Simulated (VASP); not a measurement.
Input of a VASP 6.6.1 run:

Contents of INCAR:

```
ALGO     = Normal         # electronic algorithm
EDIFF    = 1E-6           # SCF threshold, eV
ENCUT    = 520            # plane-wave cutoff, eV
GGA      = CA             # functional
ISIF     = 2              # what is computed and relaxed
ISMEAR   = 1              # smearing method
LASPH    = True           # aspherical terms in the spheres
LCHARG   = False          # write CHGCAR
LREAL    = False          # projectors in reciprocal space
LWAVE    = False          # write WAVECAR
NBANDS   = 12             # bands
NELM     = 100            # most SCF steps
PREC     = Accurate       # precision mode
SIGMA    = 0.2            # smearing width, eV
```

Contents of KPOINTS:

```
k-points
0
Gamma
  16 16 16
```

POSCAR

```
Cr
1.0
   -1.3942485114      1.3942485114      1.3942485114
    1.3942485114     -1.3942485114      1.3942485114
    1.3942485114      1.3942485114     -1.3942485114
Cr
1
Direct
    0.0000000000      0.0000000000      0.0000000000
```

Potentials or basis: VASP PAW LDA potentials, release 64 (Cr_pv).

Launch:

```console
$ cat potpaw_LDA.64/Cr_pv/POTCAR > POTCAR
$ mpirun -np 1 vasp_std > vasp.out
```

Question: Estimate the band gap on the k mesh.

Answer: Zero (band 6 reaches 14.42 eV, above the bottom of band 7 at 10.72 eV).

Question: What does it give for the pressure?

Answer: 0.0 GPa.

Caveat: the run has no spin polarisation. Spin polarisation is off, so any magnetic state and its effect on volume and gap are missing.

Timing: the LDA single point behind this took 8.1 s on one MPI rank of Intel Xeon Platinum 8488C (Sapphire Rapids). The host was shared with other jobs, which can slow a run.
